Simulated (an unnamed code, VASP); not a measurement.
One calculation of InBiO2, two programs

```
CELL_PARAMETERS angstrom
2.93684 -1.69487 0.00823
2.93684 1.69487 0.00823
-1.97867 0.00000 6.97570
ATOMIC_POSITIONS crystal
In 0.50000 0.50000 0.50000
Bi 0.00000 0.00000 0.00000
O 0.11447 0.11447 0.34343
O 0.88553 0.88553 0.65657
```

Change from the starting cell: the structure that the rattled cell fell into.

Alike in both runs: functional PBE; k mesh 12 × 12 × 6; occupations gaussian, width 0.1 eV; no spin polarisation.

The unnamed code relaxed the structure, and its values are those at the end. VASP's run is a single point on that final structure, the one shown.

|  | VASP | unnamed code |
| --- | --- | --- |
| version | VASP 6.6.1 | unnamed code |
| potentials or method | VASP PAW PBE potentials, release 64 (In_d, Bi_d, O), cutoff 600 eV | scalar-relativistic, plane waves, PAW |
| valence electrons in the cell | 40 | 40 |

|  | VASP | unnamed code | unnamed code less VASP |
| --- | --- | --- | --- |
| gap on the k mesh at the Fermi level (eV) | none | none | - |
| pressure (GPa) | 0.1 | 0.0 | -0.07 |
| rms of the force components (eV/Å) | 0.010 | 0.000 | -0.0096 |

A gap of «none» marks a metal or a gap that the smearing closes. The functional is the same, so the differences come from potentials, cutoffs and numerics.

Spin-orbit coupling is off throughout.

Run times:

|  | unnamed code | VASP |
| --- | --- | --- |
| wall time | 72 s | not given |
| run on | 1 thread | 1 core |
| processor | Intel Xeon 6975P-C (Granite Rapids) | Intel Xeon 8259CL |
| launch command | `dft run input.yaml --threads 1 --pin off --max-ram 2560MiB --backend cpu --events-out ev --progress --plain --runs-dir out` | `mpirun -np 1 vasp_std > vasp.out` |

Each time is that of a single run on a host shared with other jobs, which can slow it. The unnamed code's time covers its whole relaxation, of 7 steps. The unnamed code was a development build. These times show the scale of the cost.
